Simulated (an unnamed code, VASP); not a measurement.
**KCl: VASP beside the unnamed code**

Contents of INCAR:

```
SYSTEM = KCl
PREC = Accurate ; ENCUT = 400
EDIFF = 1E-8 ; ISMEAR = -1
SIGMA = 0.02 ; LREAL = .False.
LASPH = .True. ; NELM = 120
ALGO = Normal ; ISIF = 2
LWAVE = .False. ; LCHARG = .False.
GGA = PS ; LEFG = .True.
NBANDS = 15 ; GGA_COMPAT = .False.
```

KPOINTS

```
Automatic mesh
0
Gamma
  7 7 7
  0 0 0
```

POSCAR

```
KCl
1.0
    3.6340000000      0.0000000000      0.0000000000
    0.0000000000      3.6340000000      0.0000000000
    0.0000000000      0.0000000000      3.7430200000
K Cl
1 1
Direct
    0.0000000000      0.0000000000      0.0000000000
    0.5000000000      0.5000000000      0.5000000000
```

Input for the unnamed code:

```yaml
crystal:
  lattice:
    - [3.634, 0.0, 0.0]
    - [0.0, 3.634, 0.0]
    - [0.0, 0.0, 3.74302]
  atoms:
    - { symbol: K, position: [0.0, 0.0, 0.0] }
    - { symbol: Cl, position: [0.5, 0.5, 0.5] }
kpoints:
  mp_grid: { grid: [7, 7, 7] }
scf:
  occupations: { method: fermi_dirac, width: 0.02 }
hamiltonian:
  xc: pbesol
  pseudopotentials: { kind: paw }
output:
  forces: true
  stress: true
  eigenvalues: true
  efg: { contact_densities: true }
```

Change from the starting cell: zz strain of +3 %, PAW files.

Alike in both runs: task electric field gradients; functional PBEsol; k mesh 7 × 7 × 7; occupations fermi-dirac, width 0.02 eV; no spin polarisation.

|  | VASP | unnamed code |
| --- | --- | --- |
| version | VASP 6.6.1 | unnamed code |
| potentials or method | VASP PAW PBE potentials, release 64 (K_sv, Cl) | PAW with the unnamed code's default frozen-core files, scalar-relativistic |
| plane-wave cutoff (eV) | 400 | 420 |
| valence electrons in the cell | 16 | 16 |

The unnamed code gave:

| Quantity | Value |
| --- | --- |
| gap on the k mesh at the Fermi level (eV) | 5.18 |
| pressure (GPa) | 1.4 |
| traceless stress, the component that is largest in VASP (GPa) | -0.96 |
| size of Vzz on the site where it differs most (V/Å²) | 7.7 |

Problem. What did VASP give for the same quantities?

Solution. gap on the k mesh at the Fermi level (eV): 5.17; pressure (GPa): 1.5; traceless stress, the component that is largest in VASP (GPa): -0.96; size of Vzz on the site where it differs most (V/Å²): 7.5.

VASP's potentials were made for PBE, not for PBEsol. The functional is the same, so the differences come from potentials, cutoffs and numerics.

Run times:

- unnamed code: 2.1 s of wall time on 1 thread of an Arm Neoverse V2, started by `dft run input.yaml --threads 1 --pin off --max-ram 3072MiB --backend cpu --events-out ev --progress --plain --runs-dir out`.

Each run was timed once on a shared host, so it is rough. A time includes anything else that the run computed. The unnamed code was a development build.
